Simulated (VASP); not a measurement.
# Ta (Fd-3m) in VASP: notebook, part 2 of 2

VASP 6.6.1. Earlier steps stand in the parts before.

## Step 3: Relaxation of cell and atoms, LDA, target pressure 21 GPa, at which the enthalpy is minimised

This run uses another cell than the first one, of 21.61 Å³/atom.

Contents of INCAR:

```
ALGO     = Normal         # electronic algorithm
EDIFF    = 1E-6           # SCF threshold, eV
EDIFFG   = -0.005         # ionic threshold
ENCUT    = 600            # plane-wave cutoff, eV
IBRION   = 2              # ionic algorithm
ISIF     = 3              # what is computed and relaxed
ISMEAR   = -1             # smearing method
LASPH    = T              # aspherical terms in the spheres
LCHARG   = F              # write CHGCAR
LREAL    = F              # projectors in reciprocal space
LWAVE    = F              # write WAVECAR
NELM     = 80             # most SCF steps
NSW      = 32             # ionic steps
PREC     = Accurate       # precision mode
PSTRESS  = 210.0        
SIGMA    = 0.08           # smearing width, eV
```

Contents of KPOINTS:

```
k-points
0
Gamma
  12 12 12
```

Contents of POSCAR:

```
Ta
1.0
    0.0000000000      2.7855492615      2.7855492615
    2.7855492615      0.0000000000      2.7855492615
    2.7855492615      2.7855492615      0.0000000000
Ta
2
Direct
   -0.1250000000     -0.1250000000     -0.1250000000
    0.1250000000      0.1250000000      0.1250000000
```

Potentials or basis: VASP PAW LDA potentials, release 64 (Ta_pv).

Started as:

```bash
$ cat potpaw_LDA.64/Ta_pv/POTCAR > POTCAR
$ mpirun -np 1 vasp_std > vasp.out
```

OUTCAR:

```text
EDIFF = 1E-6
   EDIFFG = -0.005
   ENCUT = 600
   IBRION = 2
   ISIF = 3
   ISMEAR = -1
   LASPH = T
   LREAL = F
   NELM = 80
   NSW = 32
   PREC = Accurate
   PSTRESS = 210.0

 ion  position               nearest neighbor table
   1  0.875  0.875  0.875-   2 2.41   2 2.41   2 2.41   2 2.41
   2  0.125  0.125  0.125-   1 2.41   1 2.41   1 2.41   1 2.41

  LATTYP: Found a face centered cubic cell.
 ALAT       =     5.5710985230

  Lattice vectors:

 A1 = (   0.0000000000,   2.7855492615,   2.7855492615)
 A2 = (   2.7855492615,   0.0000000000,   2.7855492615)
 A3 = (   2.7855492615,   2.7855492615,   0.0000000000)

Analysis of symmetry for initial positions (statically):
=====================================================================
 Subroutine PRICEL returns:
 Original cell was already a primitive cell.

 Routine SETGRP: Setting up the symmetry group for a
 face centered cubic supercell.

 Subroutine GETGRP returns: Found 48 space group operations
 (whereof 12 operations were pure point group operations)
 out of a pool of 48 trial point group operations.

The static configuration has the point symmetry D_3d.
 The point group associated with its full space group is O_h .

[... 169 lines left out ...]
  Total        5.8843281      5.8843281      5.8843281      0.0000000      0.0000000      0.0000000
  in kB      218.0946128    218.0946128    218.0946128      0.0000000      0.0000000      0.0000000
  external PRESSURE =       8.0946128 kB  Pullay stress =     210.0000000 kB
[... 63 lines left out ...]
--------------------------------------- Ionic step        3  -------------------------------------------

 number of electron      22.0000002 magnetization

 Free energy of the ion-electron system (eV)
  ---------------------------------------------------
  ext. energy  EPLUGINS =         0.00000000
  ---------------------------------------------------
  free energy    TOTEN  =       -19.21217473 eV

  energy without entropy =      -19.14341271  energy(sigma->0) =      -19.17779372

 E-fermi :   3.6866     XC(G=0): -11.4347

 val. band max:        3.6821937734   @ k =   0.5000   0.3333   0.0833
 cond. band min:       3.7081587062   @ k =  -0.4167   0.1667   0.0000
 fundamental gap:      0.0259649329
 Fermi energy:         3.6865999040

 k-point     1 :       0.0000    0.0000    0.0000
  band No.  band energies     occupation
      1     -30.5387      2.00000
      2     -30.5387      2.00000
      3     -30.5387      2.00000
      4     -28.9399      2.00000
      5     -28.9399      2.00000
      6     -28.9399      2.00000
      7      -2.7010      2.00000
      8       1.7946      2.00000
      9       1.7946      2.00000
     10       3.2754      1.98835
     11       3.2754      1.98835
     12       3.2754      1.98835
     13       6.1798      0.00000
     14       6.1798      0.00000
[... 401 lines left out ...]
      2     -30.7646      2.00000
      3     -30.3251      2.00000
      4     -29.1663      2.00000
      5     -28.6770      2.00000
      6     -28.5676      2.00000
      7       0.6266      2.00000
      8       1.1758      2.00000
      9       1.8152      2.00000
     10       1.8311      2.00000
     11       3.5096      1.80268
     12       3.7082      0.86607
     13       4.9287      0.00000
     14       6.8897      0.00000
     15       7.3103      0.00000

 [... further k-points ...]
[... 5 lines left out ...]
  --------------------------------------------------------------------------------------
  -------------------------------------------------------------------------------------
  Total        5.6951346      5.6951346      5.6951346      0.0000000     -0.0000000      0.0000000
  in kB      209.9617752    209.9617752    209.9617752      0.0000000     -0.0000000      0.0000000
  external PRESSURE =      -0.0382248 kB  Pullay stress =     210.0000000 kB
[... 21 lines left out ...]
  energy  without entropy=      -19.1434127082  energy(sigma->0) =      -19.17779372

  enthalpy is  TOTEN    =       -13.5160032756 eV   P V=        5.6961714546

 reached required accuracy - stopping structural energy minimisation
```

CONTCAR:

```text
Ta
   1.00000000000000
     0.0000000000000000    2.7904962829717186    2.7904962829717186
     2.7904962829717186    0.0000000000000000    2.7904962829717186
     2.7904962829717186    2.7904962829717186    0.0000000000000000
  Ta
     2
Direct
     0.8750000000000000    0.8750000000000000    0.8750000000000000
     0.1250000000000000    0.1250000000000000    0.1250000000000000

  0.00000000E+00  0.00000000E+00  0.00000000E+00
  0.00000000E+00  0.00000000E+00  0.00000000E+00
```

Run time: 39 s. Hardware: 1 thread of Intel Xeon 6975P-C (Granite Rapids), shared host; peak memory 0.18 GiB.

Results:

| Property | Result |
| --- | --- |
| Free energy | -19.2122 eV |
| Relaxed volume | 21.73 Å³/atom |
| Relaxed cell | a = 3.946 Å, b = 3.946 Å, c = 3.946 Å, α = 60.00°, β = 60.00°, γ = 60.00° |
| Space group after relaxing (to 0.1 Å) | Fd-3m (No. 227) |
| Energy change on relaxing (the run minimises the enthalpy) | -15.4 meV/atom |
| Ionic steps | 3 |
| Pressure after relaxing | 21.0 GPa |
| Band gap on the k mesh | zero (bands 11 and 12 overlap by 1.28 eV) |

Step by step:
| step | energy change (eV) | largest force (eV/Å) | pressure (GPa) | volume (Å³) |
| --- | --- | --- | --- | --- |
| 1 | 0.0000 | 0.0000 | 21.81 | 43.23 |
| 2 | -0.0884 | 0.0000 | 19.43 | 43.91 |
| 3 | -0.0308 | 0.0000 | 21.00 | 43.46 |

Final structure:
```xyz
2
Lattice="0.0000 2.7905 2.7905 2.7905 0.0000 2.7905 2.7905 2.7905 0.0000" Properties=species:S:1:pos:R:3 pbc="T T T"
Ta    4.8834    4.8834    4.8834
Ta    0.6976    0.6976    0.6976
```

Caveat: the cell is relaxed towards a set pressure, so the run minimises the enthalpy, not the energy; spin-orbit coupling is left out, which moves the levels of the heavy elements.

The gap in the log of VASP goes by the Fermi energy; the results here count the filled bands.